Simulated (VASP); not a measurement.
# C (Fd-3m) in VASP: elastic constants with PBE

Aim: the elastic constants of C with PBE.

All numbers are computed with VASP 6.6.1; they aren't measurements. Logs are shortened: lines on timing, memory, paths and dates and some standing lists are left out, and cuts for length are marked.

## Step 1: The cell of the first run

It takes space group Fd-3m (No. 227, cubic). The conventional cell has a = 3.572 Å, b = 3.572 Å, c = 3.572 Å, α = 90.00°, β = 90.00°, γ = 90.00°. C (site symmetry -43m) has 4 C at 1.55 Å within 2.1 Å.

## Step 2: Elastic constants, PBE

Input file INCAR:

```
SYSTEM = C
PREC     = Accurate       ! precision mode
ENCUT    = 600            ! plane-wave cutoff, eV
EDIFF    = 1E-8           ! SCF threshold, eV
ISMEAR   = 0              ! smearing method
SIGMA    = 0.01           ! smearing width, eV
LREAL    = .False.        ! projectors in reciprocal space
LASPH    = .True.         ! aspherical terms in the spheres
NELM     = 120            ! most SCF steps
ALGO     = Normal         ! electronic algorithm
ISIF     = 3              ! what is computed and relaxed
LWAVE    = .False.        ! write WAVECAR
LCHARG   = .False.        ! write CHGCAR
GGA      = PE             ! functional
NBANDS   = 11             ! bands
IBRION   = 6              ! ionic algorithm
NFREE    = 2            
POTIM    = 0.015          ! step
NSW      = 1              ! ionic steps
GGA_COMPAT= .False.
```

Input file KPOINTS:

```
Automatic mesh
0
Gamma
  10 10 10
  0 0 0
```

Input file POSCAR:

```
C
1.0
    0.0000000000      1.7858130120      1.7858130120
    1.7858130120      0.0000000000      1.7858130120
    1.7858130120      1.7858130120      0.0000000000
C
2
Direct
    0.0000000000      0.0000000000      0.0000000000
    0.2500000000      0.2500000000      0.2500000000
```

Potentials or basis: VASP PAW PBE potentials, release 64 (C).

The run is started by

```bash
$ cat potpaw_PBE.64/C/POTCAR > POTCAR
$ mpirun -np 1 vasp_std > vasp.out
```

OUTCAR:

```text
SYSTEM = C
   PREC = Accurate
   ENCUT = 600
   EDIFF = 1E-8
   ISMEAR = 0
   LREAL = .False.
   LASPH = .True.
   NELM = 120
   ISIF = 3
   GGA = PE
   IBRION = 6
   NFREE = 2
   POTIM = 0.015
   NSW = 1

 ion  position               nearest neighbor table
   1  0.000  0.000  0.000-   2 1.55   2 1.55   2 1.55   2 1.55
   2  0.250  0.250  0.250-   1 1.55   1 1.55   1 1.55   1 1.55

  LATTYP: Found a face centered cubic cell.
 ALAT       =     3.5716260240

  Lattice vectors:

 A1 = (   0.0000000000,   1.7858130120,   1.7858130120)
 A2 = (   1.7858130120,   0.0000000000,   1.7858130120)
 A3 = (   1.7858130120,   1.7858130120,   0.0000000000)

Analysis of symmetry for initial positions (statically):
=====================================================================
 Subroutine PRICEL returns:
 Original cell was already a primitive cell.

 Routine SETGRP: Setting up the symmetry group for a
 face centered cubic supercell.

 Subroutine GETGRP returns: Found 48 space group operations
 (whereof 24 operations were pure point group operations)
 out of a pool of 48 trial point group operations.

The static configuration has the point symmetry T_d .
 The point group associated with its full space group is O_h .

Analysis of symmetry for dynamics (positions and initial velocities):
=====================================================================
 Subroutine PRICEL returns:
 Original cell was already a primitive cell.

 Routine SETGRP: Setting up the symmetry group for a
 face centered cubic supercell.

 Subroutine GETGRP returns: Found 48 space group operations
 (whereof 24 operations were pure point group operations)
 out of a pool of 48 trial point group operations.

The dynamic configuration has the point symmetry T_d .
 The point group associated with its full space group is O_h .

 Subroutine INISYM returns: Found 48 space group operations
 (whereof 24 operations are pure point group operations),
 and found     1 'primitive' translations

----------------------------------------------------------------------------------------

                                     Primitive cell

  volume of cell :      11.3904

  direct lattice vectors                    reciprocal lattice vectors
     0.000000000  1.785813012  1.785813012    -0.279984521  0.279984521  0.279984521
     1.785813012  0.000000000  1.785813012     0.279984521 -0.279984521  0.279984521
     1.785813012  1.785813012  0.000000000     0.279984521  0.279984521 -0.279984521

  length of vectors
     2.525520981  2.525520981  2.525520981     0.484947415  0.484947415  0.484947415

  position of ions in fractional coordinates (direct lattice)
     0.000000000  0.000000000  0.000000000
     0.250000000  0.250000000  0.250000000

  ion indices of the primitive-cell ions
   primitive index   ion index
                 1           1
                 2           2

----------------------------------------------------------------------------------------

 KPOINTS: Automatic mesh

Automatic generation of k-mesh.
 Grid dimensions read from file:
 generate k-points for:   10   10   10

 Generating k-lattice:

  Cartesian coordinates                     Fractional coordinates (reciprocal lattice)
    -0.027998452  0.027998452  0.027998452     0.100000000  0.000000000  0.000000000
     0.027998452 -0.027998452  0.027998452     0.000000000  0.100000000  0.000000000
     0.027998452  0.027998452 -0.027998452     0.000000000  0.000000000  0.100000000

  Length of vectors
     0.048494741  0.048494741  0.048494741

  Shift w.r.t. Gamma in fractional coordinates (k-lattice)
     0.000000000  0.000000000  0.000000000

 Subroutine IBZKPT returns following result:
 ===========================================

 Found     47 irreducible k-points:

 Following reciprocal coordinates:
            Coordinates               Weight
  0.000000  0.000000  0.000000      1.000000
  0.100000  0.000000  0.000000      8.000000
  0.200000  0.000000  0.000000      8.000000
  0.300000  0.000000  0.000000      8.000000
  0.400000  0.000000  0.000000      8.000000
  0.500000  0.000000  0.000000      4.000000
[... 16 lines left out ...]
  0.300000  0.300000  0.000000      6.000000
  0.400000  0.300000  0.000000     24.000000
 [... further k-points ...]
   k-points           NKPTS =     47   k-points in BZ     NKDIM =     47   number of bands    NBANDS=     11
[... 37 lines left out ...]
     AMIX_MAG =   1.60;   BMIX_MAG =  1.00
  volume/ion in A,a.u.               =       5.70        38.43
  Fermi-wavevector in a.u.,A,eV,Ry     =   1.455209  2.749947 28.812168  2.117635
  Thomas-Fermi vector in A             =   2.572271
   LORBIT       =      0    0 simple, 1 ext, 2 COOP (PROOUT), +10 PAW based schemes
   GGA     = PE    functional components
   LHFCALC =     F    Hartree Fock is set to
   AEXX    =    0.0000 exact exchange contribution
   IVDW    =     0    specifies the selected vdW correction
   LEPSILON=     F    determine dielectric tensor
   LRPA    =     F    only Hartree local field effects (RPA)
 finite differences with symmetry
 non-spin polarized calculation
 Gauss-broadening in eV      SIGMA  =   0.01
  energy-cutoff  :      600.00
  volume of cell :       11.39
 maximum number of plane-waves:       392
   NGX =  9   NGY =  9   NGZ =  9

--------------------------------------- Ionic step        1  -------------------------------------------

 number of electron       7.9999999 magnetization

 Free energy of the ion-electron system (eV)
  ---------------------------------------------------
  ext. energy  EPLUGINS =         0.00000000
  ---------------------------------------------------
  free energy    TOTEN  =       -18.19043975 eV

  energy without entropy =      -18.19043975  energy(sigma->0) =      -18.19043975

------------------------ aborting loop because EDIFF is reached ----------------------------------------

  FORCE on cell =-STRESS in cart. coord.  units (eV):
  Direction    XX          YY          ZZ          XY          YZ          ZX
  --------------------------------------------------------------------------------------
  -------------------------------------------------------------------------------------
  Total       -0.0014931     -0.0014931     -0.0014931     -0.0000000      0.0000000     -0.0000000
  in kB       -0.2100245     -0.2100245     -0.2100245     -0.0000000      0.0000000     -0.0000000
  external PRESSURE =      -0.2100245 kB  Pullay stress =       0.0000000 kB
[... 89 lines left out ...]
  FREE ENERGIE OF THE ION-ELECTRON SYSTEM (eV)
  ---------------------------------------------------
  free  energy   TOTEN  =       -18.1819618804 eV

  energy  without entropy=      -18.1819618804  energy(sigma->0) =      -18.18196188

[... ionic steps 4 to 12 ...]

--------------------------------------- Ionic step       13  -------------------------------------------

 number of electron       7.9999999 magnetization

 E-fermi :   9.8866     XC(G=0): -13.2300

 val. band max:        9.6722247966   @ k =   0.0000   0.0000   0.0000
 cond. band min:      13.7949210331   @ k =   0.4000   0.0000   0.4000
 fundamental gap:      4.1226962365
 Fermi energy:         9.8865770054

 k-point     1 :       0.0000    0.0000    0.0000
  band No.  band energies     occupation
      1     -11.7529      2.00000
      2       9.6653      2.00000
      3       9.6682      2.00000
      4       9.6722      2.00000
      5      15.0224      0.00000
      6      15.2349      0.00000
      7      15.4762      0.00000
      8      22.9229      0.00000
      9      28.9158      0.00000
     10      36.1602      0.00000
     11      36.1672      0.00000
[... 393 lines left out ...]
--------------------------------------- Ionic step       15  -------------------------------------------

 number of electron       7.9999999 magnetization

 Free energy of the ion-electron system (eV)
  ---------------------------------------------------
  ext. energy  EPLUGINS =         0.00000000
  ---------------------------------------------------
  free energy    TOTEN  =       -18.18628328 eV

  energy without entropy =      -18.18628328  energy(sigma->0) =      -18.18628328

 E-fermi :  10.0877     XC(G=0): -13.2301

 val. band max:        9.8984777484   @ k =   0.0000   0.0000   0.0000
 cond. band min:      13.8258514312   @ k =   0.4000   0.4000   0.0000
 fundamental gap:      3.9273736827
 Fermi energy:        10.0876908353

 k-point     1 :       0.0000    0.0000    0.0000
  band No.  band energies     occupation
      1     -11.7526      2.00000
      2       9.4398      2.00000
      3       9.6723      2.00000
      4       9.8985      2.00000
      5      15.0464      0.00000
      6      15.2440      0.00000
      7      15.4524      0.00000
      8      22.9056      0.00000
      9      28.9101      0.00000
     10      36.1598      0.00000
     11      36.1611      0.00000
[... 351 lines left out ...]
  FREE ENERGIE OF THE ION-ELECTRON SYSTEM (eV)
  ---------------------------------------------------
  free  energy   TOTEN  =       -18.1862832806 eV

  energy  without entropy=      -18.1862832806  energy(sigma->0) =      -18.18628328

 INTERNAL STRAIN TENSORS FROM STRAINED CELLS
 ============================================

 INTERNAL STRAIN TENSOR FOR ION    1 for displacements in x,y,z  (eV/Angst):
          X           Y           Z          XY          YZ          ZX
  --------------------------------------------------------------------------------
  x    -0.00000    -0.00000     0.00000     0.00000     2.89704    -0.00000
  y    -0.00000     0.00000    -0.00000     0.00000    -0.00000     2.89680
  z    -0.00000    -0.00000     0.00000     2.89699     0.00000     0.00000

 INTERNAL STRAIN TENSORS FROM DISPLACED ATOMS
 ============================================

 INTERNAL STRAIN TENSOR FOR ION    1 for displacements in x,y,z  (eV/Angst):
          X           Y           Z          XY          YZ          ZX
  --------------------------------------------------------------------------------
  x    -0.00000     0.00000     0.00000     0.00000     2.89497     0.00000
  y    -0.00000     0.00000    -0.00000     0.00000     0.00000     2.89497
  z     0.00000     0.00000    -0.00000     2.89497     0.00000     0.00000

 INTERNAL STRAIN TENSOR FOR ION    2 for displacements in x,y,z  (eV/Angst):
          X           Y           Z          XY          YZ          ZX
  --------------------------------------------------------------------------------
  x     0.00000    -0.00000    -0.00000     0.00000    -2.89497     0.00000
  y     0.00000    -0.00000     0.00000     0.00000     0.00000    -2.89497
  z    -0.00000    -0.00000     0.00000    -2.89497     0.00000     0.00000

 Eigenvectors and eigenvalues of the dynamical matrix
 ----------------------------------------------------

   1 f  =   38.771394 THz   243.607853 2PiTHz 1293.274493 cm-1   160.345529 meV
             X         Y         Z           dx          dy          dz
      0.000000  0.000000  0.000000     0.000000   -0.707107    0.000000
      0.892907  0.892907  0.892907     0.000000    0.707107    0.000000
[... 21 lines left out ...]
   6 f  =    0.000000 THz     0.000000 2PiTHz    0.000000 cm-1     0.000000 meV
             X         Y         Z           dx          dy          dz
      0.000000  0.000000  0.000000     0.000000    0.000000    0.707107
      0.892907  0.892907  0.892907     0.000000    0.000000    0.707107

--------------------------------------------------------------------------------------------------------

 ELASTIC MODULI CONTR FROM IONIC RELAXATION (kBar)
 Direction    XX          YY          ZZ          XY          YZ          ZX
 --------------------------------------------------------------------------------
 XX          -0.0000      0.0000      0.0000     -0.0000      0.0000      0.0000
 YY           0.0000     -0.0000      0.0000     -0.0000     -0.0000     -0.0000
 ZZ           0.0000      0.0000     -0.0000      0.0000     -0.0000      0.0000
 XY          -0.0000     -0.0000      0.0000    -31.9146      0.0000      0.0000
 YZ           0.0000     -0.0000     -0.0000      0.0000    -31.9146      0.0000
 ZX           0.0000     -0.0000      0.0000      0.0000      0.0000    -31.9146
 --------------------------------------------------------------------------------

 TOTAL ELASTIC MODULI (kBar)
 Direction    XX          YY          ZZ          XY          YZ          ZX
 --------------------------------------------------------------------------------
 XX       10493.7761   1242.4163   1242.4163     -0.0000      0.0000      0.0000
 YY        1242.4163  10493.7761   1242.4163      0.0000     -0.0000     -0.0000
 ZZ        1242.4163   1242.4163  10493.7761     -0.0000     -0.0000      0.0000
 XY          -0.0000      0.0000     -0.0000   5593.8292      0.0000      0.0000
 YZ           0.0000     -0.0000     -0.0000      0.0000   5593.8292      0.0000
 ZX           0.0000     -0.0000      0.0000      0.0000      0.0000   5593.8292
 --------------------------------------------------------------------------------
```

It took 2.8 min on 1 thread of Intel Xeon 8481C, shared host; peak memory 0.19 GiB.

Results:

```
Elastic constants C11, C12, C44 : 1049, 124, 559 GPa
Voigt bulk modulus              : 433 GPa
Highest phonon frequency at Γ   : 1293 cm⁻¹
```

Phonon frequencies in cm⁻¹ (negative: imaginary):
| q point | frequencies |
| --- | --- |
| (0.000, 0.000, 0.000) | 0 0 0 1293 1293 1293 |

Elastic tensor in Voigt notation (GPa, in the Cartesian axes of the cell as first typed):
```
1049  124  124    0    0    0
 124 1049  124    0    0    0
 124  124 1049    0    0    0
   0    0    0  559    0    0
   0    0    0    0  559    0
   0    0    0    0    0  559
```

Clamped-ion elastic tensor (GPa):
```
1049  124  124    0    0    0
 124 1049  124    0    0    0
 124  124 1049    0    0    0
   0    0    0  563    0    0
   0    0    0    0  563    0
   0    0    0    0    0  563
```
